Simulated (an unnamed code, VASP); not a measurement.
Two plane-wave programs on Ti4Ga

```
CELL_PARAMETERS angstrom
3.32129 -4.60923 0.00000
3.32129 4.60923 0.00000
0.00000 0.00000 3.05648
ATOMIC_POSITIONS crystal
Ti 0.78096 0.21904 0.50000
Ti 0.19487 0.19487 0.00000
Ti 0.80513 0.80513 0.00000
Ti 0.21904 0.78096 0.50000
Ga 0.50000 0.50000 0.50000
```

Change from the starting cell: species swapped into the FeCl4 type (Cmmm, No. 65).

Alike in both runs: functional PBE; k mesh 4 × 4 × 6; occupations gaussian, width 0.1 eV; no spin polarisation.

The unnamed code relaxed the structure, and its values are those at the end. VASP's run is a single point on that final structure, the one shown.

|  | VASP | unnamed code |
| --- | --- | --- |
| version | VASP 6.6.1 | unnamed code |
| potentials or method | VASP PAW PBE potentials, release 64 (Ti_sv, Ga_d) | scalar-relativistic, plane waves, PAW |
| plane-wave cutoff (eV) | 520 | 420 |
| valence electrons in the cell | 61 | 61 |

|  | VASP | unnamed code | unnamed code less VASP |
| --- | --- | --- | --- |
| gap on the k mesh at the Fermi level (eV) | none | none | - |
| pressure (GPa) | -0.2 | -0.1 | +0.03 |
| rms of the force components (eV/Å) | 0.014 | 0.005 | -0.0090 |

A gap of «none» marks a metal or a gap that the smearing closes.

Time and hardware:

|  | unnamed code | VASP |
| --- | --- | --- |
| wall time | 75 s | not given |
| run on | 1 thread | 1 core |
| processor | Intel Xeon at 2.7 GHz | Intel Xeon 6975P-C (Granite Rapids) |
| launch command | `dft run input.yaml --threads 1 --pin off --max-ram 2560MiB --backend cpu --events-out ev --progress --plain --runs-dir out` | `mpirun -np 1 vasp_std > vasp.out` |

Each time is that of a single run on a host shared with other jobs, which can slow it. The unnamed code's time covers its whole relaxation, of 12 steps. The unnamed code was a development build. These times show the scale of the cost.
